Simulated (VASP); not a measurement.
Input of a VASP 6.6.1 run:

INCAR

```
SYSTEM = PtSeO
PREC = Accurate
ENCUT = 520
EDIFF = 1E-6
ISMEAR = -1
SIGMA = 0.02
LREAL = .FALSE.
LASPH = .TRUE.
NELM = 100
ALGO = Normal
ISIF = 2
LWAVE = .FALSE.
LCHARG = .FALSE.
LDIPOL = .TRUE.
IDIPOL = 3
DIPOL = 0.5 0.5 0.307
GGA = PS
NBANDS = 18
```

Contents of KPOINTS:

```
Automatic mesh
0
G
  12 12 1
  0 0 0
```

File POSCAR:

```
PtSeO
1.0
    3.4339136933      0.0000000000      0.0000000000
   -1.7169568467      2.9738564928      0.0000000000
    0.0000000000      0.0000000000     29.2963762120
Pt O Se
1 1 1
Direct
    0.0000000000      0.0000000000      0.3113747538
    0.3333333333      0.6666666667      0.3431827952
    0.6666666667      0.3333333333      0.2670581418
```

Potentials or basis: VASP PAW PBE potentials, release 64 (Pt, O, Se).

Launch:

```bash
$ cat potpaw_PBE.64/Pt/POTCAR potpaw_PBE.64/O/POTCAR potpaw_PBE.64/Se/POTCAR > POTCAR
$ mpirun -np 1 vasp_std > vasp.out
```

Problem. Estimate the largest force.

Solution. 0.035 eV/Å.

Problem. Predict the band gap on the k mesh.

Solution. 0.80 eV (least direct gap 1.19 eV).

Forces on the atoms (eV/Å):
```
Pt   0.000  0.000  0.029
O    0.000  0.000  0.006
Se   0.000  0.000 -0.035
```

Caveat: the PAW data sets were made with another functional, which shifts forces and pressure a little; spin-orbit coupling is left out, which moves the levels of the heavy elements.

The PBEsol single point behind this (3 atoms in its input) took 2.6 min of wall time on one MPI rank of Intel Xeon 6975P-C (Granite Rapids). The host was shared with other jobs, which can slow a run.
